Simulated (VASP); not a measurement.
# Zr3S2 (Immm) in VASP: single point with PBE

Aim: the single point of Zr3S2 with PBE.

Program: VASP 6.6.1. These are calculated values, not measurements. Logs are shortened: lines on timing, memory, paths and dates and some standing lists are left out, and cuts for length are marked.

**1. The cell of the first run**

The structure is orthorhombic, space group Immm (No. 71). Conventional cell: a = 3.560 Å, b = 6.445 Å, c = 8.057 Å, α = 90.00°, β = 90.00°, γ = 90.00°. Zr (site symmetry mm2) has 6 S at 2.78 to 3.03 Å and 11 Zr at 3.02 to 3.78 Å within 3.8 Å. Within 3.3 Å of Zr (site symmetry mmm) lie 4 S at 2.54 Å and 4 Zr at 3.02 Å. Within 3.3 Å of S (site symmetry m2m) lie 8 Zr at 2.54 to 3.03 Å and 1 S at 2.83 Å.

The cell was generated, and may not be a known phase.

**2. Single point, PBE**

INCAR

```
SYSTEM = Zr3S2
PREC = Accurate
ENCUT = 500
EDIFF = 1E-6
ISMEAR = 0
SIGMA = 0.2
LREAL = .FALSE.
LASPH = .TRUE.
NELM = 120
ALGO = Normal
ISIF = 2
LWAVE = .FALSE.
LCHARG = .FALSE.
GGA = PE
NBANDS = 32
GGA_COMPAT = .FALSE.
```

KPOINTS

```
Automatic mesh
0
G
  4 4 4
  0 0 0
```

POSCAR

```
Zr3S2
1.0
   -1.7800078400      4.0284591058      3.2224317777
    1.7800078400     -4.0284591058      3.2224317777
    1.7800078400      4.0284591058     -3.2224317777
Zr S
3 2
Direct
    0.3026128725      0.0000000000      0.3026128725
    0.6973871275      0.0000000000      0.6973871275
    0.0000000000      0.5000000000      0.5000000000
    0.7197843599      0.7197843599      0.0000000000
    0.2802156401      0.2802156401      0.0000000000
```

Potentials or basis: VASP PAW PBE potentials, release 64 (Zr_sv, S).

Run with:

```
$ cat potpaw_PBE.64/Zr_sv/POTCAR potpaw_PBE.64/S/POTCAR > POTCAR
$ mpirun -np 1 vasp_std > vasp.out
```

OUTCAR:

```text
SYSTEM = Zr3S2
   PREC = Accurate
   ENCUT = 500
   EDIFF = 1E-6
   ISMEAR = 0
   LREAL = .FALSE.
   LASPH = .TRUE.
   NELM = 120
   ISIF = 2
   GGA = PE

 ion  position               nearest neighbor table
   1  0.303  0.000  0.303-   4 2.78   5 2.78   4 2.78   5 2.78   3 3.02   3 3.02   5 3.03   4 3.03
                             2 3.18   3 3.59   3 3.59   2 3.78   2 3.78   2 3.78   2 3.78
   2  0.697  0.000  0.697-   4 2.78   5 2.78   4 2.78   5 2.78   3 3.02   3 3.02   5 3.03   4 3.03
                             1 3.18   3 3.59   3 3.59   1 3.78   1 3.78   1 3.78   1 3.78
   3  0.000  0.500  0.500-   5 2.54   4 2.54   5 2.54   4 2.54   2 3.02   1 3.02   2 3.02   1 3.02
                             1 3.59   2 3.59   2 3.59   1 3.59
   4  0.720  0.720  0.000-   3 2.54   3 2.54   2 2.78   1 2.78   1 2.78   2 2.78   2 3.03   1 3.03

   5  0.280  0.280  0.000-   3 2.54   3 2.54   2 2.78   1 2.78   1 2.78   2 2.78   1 3.03   2 3.03

  LATTYP: Found a body centered orthorhombic cell.
 ALAT       =     3.5600156800
 B/A-ratio  =     1.8103469576
 C/A-ratio  =     2.2631693048

  Lattice vectors:

 A1 = (   1.7800078400,  -4.0284591058,  -3.2224317777)
 A2 = (  -1.7800078400,  -4.0284591058,   3.2224317777)
 A3 = (  -1.7800078400,   4.0284591058,  -3.2224317777)

Analysis of symmetry for initial positions (statically):
=====================================================================
 Subroutine PRICEL returns:
 Original cell was already a primitive cell.

 Routine SETGRP: Setting up the symmetry group for a
 body centered orthorhombic supercell.

 Subroutine GETGRP returns: Found  8 space group operations
 (whereof  8 operations were pure point group operations)
 out of a pool of  8 trial point group operations.

The static configuration has the point symmetry D_2h.

Analysis of symmetry for dynamics (positions and initial velocities):
=====================================================================
 Subroutine PRICEL returns:
 Original cell was already a primitive cell.

 Routine SETGRP: Setting up the symmetry group for a
 body centered orthorhombic supercell.

 Subroutine GETGRP returns: Found  8 space group operations
 (whereof  8 operations were pure point group operations)
 out of a pool of  8 trial point group operations.

The dynamic configuration has the point symmetry D_2h.

 Subroutine INISYM returns: Found  8 space group operations
 (whereof  8 operations are pure point group operations),
 and found     1 'primitive' translations

----------------------------------------------------------------------------------------

                                     Primitive cell

[... 93 lines left out ...]
   IBRION =     -1    ionic relax: 0-MD 1-quasi-New 2-CG
   NFREE  =      0    steps in history (QN), initial steepest desc. (CG)
   ISIF   =      2    stress and relaxation
   ISYM   =      2    0-nonsym 1-usesym 2-fastsym
   POTIM  = 0.5000    time-step for ionic-motion
   TEBEG  =    0.0;   TEEND  =   0.0 temperature during run
   PSTRESS=    0.0 pullay stress
   NELECT =      48.0000    total number of electrons
   NUPDOWN=      -1.0000    fix difference up-down
   EMIN   =  10.00;   EMAX   =-10.00  energy-range for DOS
   EFERMI =   0.00;   METHOD = LEGACY
   ISMEAR =     0;   SIGMA  =   0.20  broadening in eV -4-tet -1-fermi 0-gaus
   EFERMI_NEDOS =   21; number of points for ismear=-14 and -15
   IALGO  =     38    algorithm
   IMIX   =      4    mixing-type and parameters
     AMIX     =   0.40;   BMIX     =  1.00
     AMIX_MAG =   1.60;   BMIX_MAG =  1.00
  volume/ion in A,a.u.               =      18.49       124.75
  Fermi-wavevector in a.u.,A,eV,Ry     =   1.315892  2.486676 23.559478  1.731573
  Thomas-Fermi vector in A             =   2.446043
   LORBIT       =      0    0 simple, 1 ext, 2 COOP (PROOUT), +10 PAW based schemes
   GGA     = PE    functional components
   LHFCALC =     F    Hartree Fock is set to
   AEXX    =    0.0000 exact exchange contribution
   IVDW    =     0    specifies the selected vdW correction
   LEPSILON=     F    determine dielectric tensor
   LRPA    =     F    only Hartree local field effects (RPA)
 non-spin polarized calculation
 Gauss-broadening in eV      SIGMA  =   0.20
  energy-cutoff  :      500.00
  volume of cell :       92.43
 maximum number of plane-waves:      2365
   NGX = 19   NGY = 19   NGZ = 19

 number of electron      48.0000001 magnetization

 Free energy of the ion-electron system (eV)
  ---------------------------------------------------
  ext. energy  EPLUGINS =         0.00000000
  ---------------------------------------------------
  free energy    TOTEN  =       -38.63995276 eV

  energy without entropy =      -38.57959722  energy(sigma->0) =      -38.60977499

 E-fermi :  10.3783     XC(G=0): -11.4489

 val. band max:       10.3467050631   @ k =   0.0000   0.0000   0.0000
 cond. band min:      10.3792855875   @ k =   0.0000   0.5000  -0.0000
 fundamental gap:      0.0325805244
 Fermi energy:        10.3782531457

 k-point     1 :       0.0000    0.0000    0.0000
  band No.  band energies     occupation
      1     -38.9826      2.00000
      2     -38.9371      2.00000
      3     -38.1468      2.00000
      4     -17.2140      2.00000
      5     -17.1577      2.00000
      6     -17.0674      2.00000
[... 619 lines left out ...]
     31      12.0821      0.00000
     32      13.4198      0.00000

------------------------ aborting loop because EDIFF is reached ----------------------------------------

  FORCE on cell =-STRESS in cart. coord.  units (eV):
  Direction    XX          YY          ZZ          XY          YZ          ZX
  --------------------------------------------------------------------------------------
  -------------------------------------------------------------------------------------
  Total       -0.2063045      0.1141545      0.1576933      0.0000000      0.0000000      0.0000000
  in kB       -3.5761421      1.9787861      2.7335003      0.0000000      0.0000000      0.0000000
  external PRESSURE =       0.3787147 kB  Pullay stress =       0.0000000 kB

 VOLUME and BASIS-vectors are now :
 -----------------------------------------------------------------------------
  energy-cutoff  :      500.00
  volume of cell :       92.43
      direct lattice vectors                 reciprocal lattice vectors
    -1.780007840  4.028459106  3.222431778     0.000000000  0.124116936  0.155162323
     1.780007840 -4.028459106  3.222431778     0.280897639  0.000000000  0.155162323
     1.780007840  4.028459106 -3.222431778     0.280897639  0.124116936  0.000000000

 POSITION                                       TOTAL-FORCE (eV/Angst)
 -----------------------------------------------------------------------------------
      0.00000      2.43813      0.00000        -0.000000      0.013825      0.000000
      0.00000      5.61879      0.00000        -0.000000     -0.013825     -0.000000
      1.78001      0.00000      0.00000        -0.000000      0.000000      0.000000
      0.00000      0.00000      4.63891         0.000000      0.000000     -0.014178
      0.00000      0.00000      1.80595        -0.000000     -0.000000      0.014178
 -----------------------------------------------------------------------------------
    total drift:                                0.000000      0.000000     -0.000000

  FREE ENERGIE OF THE ION-ELECTRON SYSTEM (eV)
  ---------------------------------------------------
  free  energy   TOTEN  =       -38.6399527575 eV

  energy  without entropy=      -38.5795972157  energy(sigma->0) =      -38.60977499
```

OSZICAR:

```text
N       E                     dE             d eps       ncg     rms          rms(c)
DAV:   1     0.425244437235E+03    0.42524E+03   -0.24421E+04  1152   0.143E+03
DAV:   2    -0.554617560106E+01   -0.43079E+03   -0.41571E+03  1368   0.403E+02
DAV:   3    -0.380520911512E+02   -0.32506E+02   -0.31612E+02  1840   0.877E+01
DAV:   4    -0.403861120026E+02   -0.23340E+01   -0.23203E+01  1712   0.209E+01
DAV:   5    -0.404588826039E+02   -0.72771E-01   -0.72741E-01  1688   0.359E+00    0.249E+01
DAV:   6    -0.388222000943E+02    0.16367E+01   -0.57302E+00  1536   0.132E+01    0.120E+01
DAV:   7    -0.386992964249E+02    0.12290E+00   -0.15949E+00  1768   0.655E+00    0.484E+00
DAV:   8    -0.386392176383E+02    0.60079E-01   -0.41102E-01  1536   0.409E+00    0.138E+00
DAV:   9    -0.386393522363E+02   -0.13460E-03   -0.35192E-02  1560   0.119E+00    0.416E-01
DAV:  10    -0.386398184187E+02   -0.46618E-03   -0.34551E-03  1776   0.386E-01    0.119E-01
DAV:  11    -0.386399432285E+02   -0.12481E-03   -0.21133E-04  1696   0.100E-01    0.491E-02
DAV:  12    -0.386399506159E+02   -0.73874E-05   -0.19788E-05  1488   0.311E-02    0.133E-02
DAV:  13    -0.386399528785E+02   -0.22627E-05   -0.23108E-06  1200   0.107E-02    0.429E-03
DAV:  14    -0.386399527575E+02    0.12105E-06   -0.29994E-07  1000   0.338E-03
   1 F= -.38639953E+02 E0= -.38609775E+02  d E =-.603555E-01
```

Run time: 73 s. Hardware: 1 thread of Intel Xeon 8481C, shared host; peak memory 0.25 GiB.

What came out:

* Free energy: -38.6400 eV
* Pressure: 0.0 GPa
* Largest force: 0.014 eV/Å
* Band gap on the k mesh: zero (bands 24 and 25 overlap by 0.13 eV)

Forces on the atoms (eV/Å):
```
Zr   0.000  0.014  0.000
Zr   0.000 -0.014  0.000
Zr   0.000  0.000  0.000
S    0.000  0.000 -0.014
S    0.000  0.000  0.014
```

Levels at points of the mesh, in eV from the Fermi level:
| k point | band 21 | band 22 | band 23 | band 24 | band 25 | band 26 | band 27 | band 28 |
| --- | --- | --- | --- | --- | --- | --- | --- | --- |
| (0.00, 0.00, 0.00) | -2.34 | -1.86 | -1.16 | -0.25 | -0.03 | 1.13 | 1.14 | 1.74 |
| (0.50, 0.00, 0.00) | -1.92 | -1.52 | -0.74 | 0.10 | 0.35 | 0.45 | 0.92 | 1.67 |
| (0.00, 0.50, 0.00) | -1.59 | -1.38 | -0.42 | 0.00 | 0.25 | 1.20 | 1.34 | 1.68 |
| (0.50, 0.50, 0.00) | -1.91 | -1.12 | -1.09 | -0.84 | 1.20 | 1.35 | 2.26 | 2.34 |
| (0.50, 0.50, 0.50) | -2.66 | -0.45 | -0.35 | -0.26 | 0.39 | 0.64 | 0.89 | 1.13 |

Caveat: the k points lie up to 0.48 Å⁻¹ apart.

The gap in the log of VASP goes by the Fermi energy; the results here count the filled bands.